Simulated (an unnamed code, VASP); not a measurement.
One calculation of NiAu, two programs

INCAR

```
SYSTEM = NiAu
  PREC = Accurate
  ENCUT = 510
  EDIFF = 1E-8
  ISMEAR = -1
  SIGMA = 0.15
  LREAL = .False.
  LASPH = .True.
  NELM = 120
  ALGO = Normal
  ISIF = 2
  LWAVE = .False.
  LCHARG = .False.
  GGA = PS
  LEFG = .True.
  NBANDS = 26
  GGA_COMPAT = .False.
```

KPOINTS

```
regular mesh
0
Gamma
  18 18 18
  0 0 0
```

The input POSCAR:

```
NiAu
1.0
    1.3830028161      0.7984770480      4.2156384629
   -1.3830028161      0.7984770480      4.2156384629
    0.0000000000     -1.5969540964      4.2156384629
Ni Au
1 1
Direct
    0.5000000000      0.5000000000      0.5000000000
    0.0000000000      0.0000000000      0.0000000000
```

Input for the unnamed code:

```yaml
crystal:
  lattice:
    - [1.3830028161, 0.798477048, 4.2156384629]
    - [-1.3830028161, 0.798477048, 4.2156384629]
    - [0.0, -1.5969540964, 4.2156384629]
  atoms:
    - { symbol: Ni, position: [0.5, 0.5, 0.5] }
    - { symbol: Au, position: [0.0, 0.0, 0.0] }
basis:
  ecutwfc: 420
kpoints:
  mp_grid: { grid: [18, 18, 18] }
hamiltonian:
  xc: pbesol
scf:
  occupations: { method: fermi_dirac, width: 0.15 }
output:
  forces: true
  stress: true
  eigenvalues: true
  efg: {}
checkpoint:
  read: start.run
  write: ck
  compress: false
  write_wavefunctions: false
  write_every: 100000
```

Alike in both runs: task electric field gradients; functional PBEsol; k mesh 18 × 18 × 18; occupations fermi-dirac, width 0.15 eV; no spin polarisation.

|  | VASP | unnamed code |
| --- | --- | --- |
| version | VASP 6.6.1 | unnamed code |
| potentials or method | VASP PAW PBE potentials, release 64 (Ni_sv_GW, Au_sv_GW) | scalar-relativistic, plane waves, PAW |
| plane-wave cutoff (eV) | 510 | 420 |
| valence electrons in the cell | 37 | 37 |

The unnamed code gave:

| Item | Value |
| --- | --- |
| gap on the k mesh at the Fermi level (eV) | none |
| size of Vzz on the site where it differs most (V/Å²) | 23.9 |

What did VASP give for the same quantities?

gap on the k mesh at the Fermi level (eV): none; size of Vzz on the site where it differs most (V/Å²): 19.4.

VASP's potentials were made for PBE, not for PBEsol. A gap of «none» marks a metal or a gap that the smearing closes. The functional is the same, so the differences come from potentials, cutoffs and numerics.

Neither program's run includes spin-orbit coupling.
